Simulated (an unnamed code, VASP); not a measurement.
# ZrO2: VASP beside the unnamed code

```
CELL_PARAMETERS angstrom
3.59610 -3.59610 -5.17700
3.59610 -3.59610 5.17700
-7.19220 -7.19220 0.00000
ATOMIC_POSITIONS crystal
Zr 0.00000 0.00000 0.00000
Zr 0.50000 0.50000 0.00000
Zr 0.75000 0.75000 0.75000
Zr 0.25000 0.25000 0.75000
Zr 0.50000 0.50000 0.50000
Zr 0.00000 0.00000 0.50000
Zr 0.25000 0.25000 0.25000
Zr 0.75000 0.75000 0.25000
Zr 0.75000 0.25000 0.75000
Zr 0.25000 0.75000 0.75000
Zr 0.50000 0.00000 0.50000
Zr 0.00000 0.50000 0.50000
Zr 0.25000 0.75000 0.25000
Zr 0.75000 0.25000 0.25000
Zr 0.00000 0.50000 0.00000
Zr 0.50000 0.00000 0.00000
O 0.77350 0.97650 0.87500
O 0.27350 0.47650 0.87500
O 0.52350 0.72650 0.62500
O 0.02350 0.22650 0.62500
O 0.27350 0.47650 0.37500
O 0.77350 0.97650 0.37500
O 0.02350 0.22650 0.12500
O 0.52350 0.72650 0.12500
O 0.52350 0.22650 0.87500
O 0.02350 0.72650 0.87500
O 0.27350 0.97650 0.62500
O 0.77350 0.47650 0.62500
O 0.02350 0.72650 0.37500
O 0.52350 0.22650 0.37500
O 0.77350 0.47650 0.12500
O 0.27350 0.97650 0.12500
O 0.97650 0.27350 0.87500
O 0.47650 0.77350 0.87500
O 0.72650 0.02350 0.62500
O 0.22650 0.52350 0.62500
O 0.47650 0.77350 0.37500
O 0.97650 0.27350 0.37500
O 0.22650 0.52350 0.12500
O 0.72650 0.02350 0.12500
O 0.72650 0.52350 0.87500
O 0.22650 0.02350 0.87500
O 0.47650 0.27350 0.62500
O 0.97650 0.77350 0.62500
O 0.22650 0.02350 0.37500
O 0.72650 0.52350 0.37500
O 0.97650 0.77350 0.12500
O 0.47650 0.27350 0.12500
```

Alike in both runs: task single point; functional PBE; k mesh 2 × 2 × 1; occupations gaussian, width 0.05 eV; no spin polarisation.

```csv
,VASP,unnamed code
version,VASP 6.6.1,unnamed code
potentials or method,"VASP PAW PBE potentials, release 64 (Zr_sv, O)","scalar-relativistic, plane waves, PAW"
plane-wave cutoff (eV),600,420
valence electrons in the cell,384,384
```

```tsv
	VASP	unnamed code	unnamed code less VASP
gap on the k mesh at the Fermi level (eV)	4.02	4.02	+0.007
rms of the force components (eV/Å)	0.025	0.033	+0.0079
```

Atom by atom the forces differ by 0.008 eV/Å (rms over components).

The k mesh is coarse, so the values compare programs but aren't converged.

How long it took:

- unnamed code: 2.9 s of wall time on 4 threads of an Intel Xeon 6975P-C (Granite Rapids), started by `dft run input.yaml --threads 4 --pin off --max-ram 10240MiB --backend cpu --events-out ev --progress --plain --runs-dir out`.

Each run was timed once on a shared host, so it is rough. A time includes anything else that the run computed. The unnamed code was a development build.
